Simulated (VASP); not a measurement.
# CsPbBr3: relaxation of the atoms with PBE

Crystal: CsPbBr3.

```
Cs Pb Br
1.0
     5.87000    0.00000    0.00000
     0.00000    5.87000    0.00000
     0.00000    0.00000    5.87000
Cs Pb Br
1 1 3
Direct
  0.00000 0.00000 0.00000
  0.50000 0.50000 0.50000
  0.00000 0.50000 0.50000
  0.50000 0.00000 0.50000
  0.50000 0.50000 0.00000
```

* Program: VASP 6.6.1
* Task: relaxation of the atoms
* Functional: PBE
* Potentials or basis: VASP PAW PBE potentials, release 64 (Cs_sv, Pb_d, Br)
* Cutoff: 520 eV
* k mesh: 5 × 5 × 5
* Occupations: fermi-dirac, width 0.02 eV
* Spin: no spin polarisation
* Dipole correction: no
* Further INCAR settings: ALGO = Normal; EDIFF = 1e-07; IBRION = 2; EDIFFG = -0.02; NSW = 80

| Item | Value |
| --- | --- |
| Pressure after relaxing | 1.4 GPa |
| Band gap on the k mesh | 2.65 eV |

Final structure:
```xyz
5
Lattice="5.8700 0.0000 0.0000 0.0000 5.8700 0.0000 0.0000 0.0000 5.8700" Properties=species:S:1:pos:R:3 pbc="T T T"
Cs    0.0000    0.0000    0.0000
Pb    2.9350    2.9350    2.9350
Br    0.0000    2.9350    2.9350
Br    2.9350    0.0000    2.9350
Br    2.9350    2.9350    0.0000
```

Levels at points of the mesh, in eV from the valence-band top:
```csv
k point,band 19,band 20,band 21,band 22,band 23,band 24,band 25,band 26
"(0.00, 0.00, 0.00)",-1.55,-1.43,-1.43,-1.43,3.63,4.72,4.72,5.47
```

Run time: 82 s on 1 thread of Intel Xeon 8481C, with other jobs on the host, peak memory 0.34 GiB.

Caveat: the relaxation stopped at its first step, so nothing moved; spin-orbit coupling is left out, which moves the levels of the heavy elements; an odd mesh through Γ misses points on the zone boundary, where band edges can lie. Expect the measured gap to be larger: semilocal functionals such as PBE lack the derivative discontinuity.
